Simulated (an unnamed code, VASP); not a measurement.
**Two plane-wave programs on AlNi3**

File POSCAR:

```
AlNi3
1.0
    3.5230547267      0.0000000000      0.0000000000
    0.0000000000      3.5230547267      0.0000000000
    0.0000000000      0.0000000000      3.5230547267
Ni Al
3 1
Direct
    0.5000000000      0.5000000000      0.0000000000
    0.5000000000      0.0000000000      0.5000000000
    0.0000000000      0.5000000000      0.5000000000
    0.0000000000      0.0000000000      0.0000000000
```

Contents of INCAR.step1:

```
SYSTEM = AlNi3
ALGO = Normal ; EDIFF = 1E-5
ENCUT = 520 ; GGA = PE
ISIF = 2 ; ISMEAR = -1
ISPIN = 2 ; KPAR = 4
LASPH = .TRUE. ; LMAXMIX = 4
LORBIT = 11 ; LREAL = .FALSE.
LWAVE = .TRUE. ; MAGMOM = 1 1 1 0
NBANDS = 28 ; NELM = 150
PREC = Accurate ; SIGMA = 0.05
```

INCAR.step2

```
SYSTEM = AlNi3
AEXX = 0.25 ; ALGO = Normal
EDIFF = 1E-6 ; ENCUT = 520
GGA = PE ; HFSCREEN = 0.3
ISIF = 2 ; ISMEAR = -1
ISPIN = 2 ; ISTART = 1
KPAR = 4 ; LASPH = .TRUE.
LCHARG = .TRUE. ; LHFCALC = .TRUE.
LMAXMIX = 4 ; LORBIT = 11
LREAL = .FALSE. ; LVHAR = .TRUE.
LWAVE = .FALSE. ; MAGMOM = 1 1 1 0
NBANDS = 28 ; NELM = 150
PREC = Accurate ; PRECFOCK = Normal
SIGMA = 0.05
```

File KPOINTS:

```
k-points
0
G
  4 4 4
  0 0 0
```

File input.yaml:

```yaml
crystal:
  lattice:
    - [3.5230547267, 0.0, 0.0]
    - [0.0, 3.5230547267, 0.0]
    - [0.0, 0.0, 3.5230547267]
  atoms:
    - { symbol: Ni, position: [0.5, 0.5, 0.0], spin: 1.0 }
    - { symbol: Ni, position: [0.5, 0.0, 0.5], spin: 1.0 }
    - { symbol: Ni, position: [0.0, 0.5, 0.5], spin: 1.0 }
    - { symbol: Al, position: [0.0, 0.0, 0.0] }
hamiltonian:
  xc: { exchange: pbe, correlation: pbe, exx: { coeff: 0.25, omega: 0.3 } }
  pseudopotentials: { kind: paw }
magnetization:
  spin_polarized: true
kpoints:
  mp_grid: { grid: [4, 4, 4] }
  band_path:
    path:
      - [[0.0, 0.0, 0.0], [0.0, 0.5, 0.0], [0.5, 0.5, 0.0], [0.0, 0.0, 0.0], [0.5, 0.5, 0.5], [0.0, 0.5, 0.0]]
      - [[0.5, 0.5, 0.0], [0.5, 0.5, 0.5]]
    npoints: 4
scf:
  occupations: { method: fermi_dirac, width: 0.05 }
  n_extra_bands: 10
output:
  forces: true
  stress: true
  eigenvalues: true
  fatbands: false
```

Alike in both runs: functional PBE-based screened hybrid with a share of 0.25 of exact exchange and HFSCREEN = 0.3; k mesh 4 × 4 × 4; occupations fermi-dirac, width 0.05 eV; collinear spin.

|  | VASP | unnamed code |
| --- | --- | --- |
| version | VASP 6.6.1 | unnamed code |
| potentials or method | VASP PAW PBE potentials, release 64 (Ni, Al) | unnamed-code PAW |
| plane-wave cutoff (eV) | 520 | 420 |
| valence electrons in the cell | 33 | 57 |
| task | single point | band structure |

|  | VASP | unnamed code | unnamed code less VASP |
| --- | --- | --- | --- |
| gap on the k mesh at the Fermi level (eV) | none | none | - |
| pressure (GPa) | 0.3 | 3.1 | +2.86 |
| net moment per atom (μB) | 0.00 | 0.31 | +0.312 |
| size of the moment on the site where the two differ most (μB) | 0.00 | 0.55 | +0.547 |

The net moments are unlike, so the other rows may belong to different states. VASP's potentials were made for PBE, not for PBE-based screened hybrid. Site moments also hang on the region over which each program counts them. A gap of «none» marks a metal or a gap that the smearing closes. VASP's potentials hold 33 valence electrons a cell and the unnamed code's 57, so a difference there can come from the potentials and not from the codes.

The k mesh is coarse, so the values compare programs but aren't converged. Noted on the unnamed code's run: the magnetic or orbital state may not be the lowest.

Time and hardware:

|  | VASP | unnamed code |
| --- | --- | --- |
| wall time | not given | 177 s |
| run on | 4 cores (one MPI rank each) | 2 threads |
| processor | virtual AMD Turin | Intel Xeon Platinum 8488C (Sapphire Rapids) |
| launch command | `mpirun -np 4 vasp_std > vasp.out` | `dft run input.yaml --threads 2 --pin off --max-ram 5632MiB --backend cpu --events-out ev --progress --plain --runs-dir out` |

Each run was timed once on a shared host, so it is rough. A run may also have computed things that aren't shown. The unnamed code was a development build. These times show the scale of the cost.
